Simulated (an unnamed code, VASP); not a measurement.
# La: VASP beside the unnamed code

```xyz
2
Lattice="3.7790 0.0000 0.0000 -1.8895 3.2727 0.0000 0.0000 0.0000 6.0963" Properties=species:S:1:pos:R:3 pbc="T T T"
La    0.0000    2.1818    1.5241
La    1.8895    1.0909    4.5722
```

Alike in both runs: functional PBE; k mesh 10 × 10 × 5; occupations fermi-dirac, width 0.05 eV; collinear spin.

The unnamed code relaxed the structure, and its values are those at the end. VASP's run is a single point on that final structure, the one shown.

|  | VASP | unnamed code |
| --- | --- | --- |
| version | VASP 6.6.1 | unnamed code |
| potentials or method | VASP PAW PBE potentials, release 64 (La) | plane waves (420 eV) with PAW, scalar-relativistic |
| plane-wave cutoff (eV) | 520 | 420 |
| valence electrons in the cell | 22 | 22 |

VASP gave:

```
pressure (GPa)           : 0.1
net moment per atom (μB) : 0.00
```

Problem. Estimate the unnamed code's values.

Solution. Pressure (GPa): 0.0; net moment per atom (μB): 0.00.

The unnamed code's warnings: seeded moment not kept.

Neither program's run includes spin-orbit coupling.
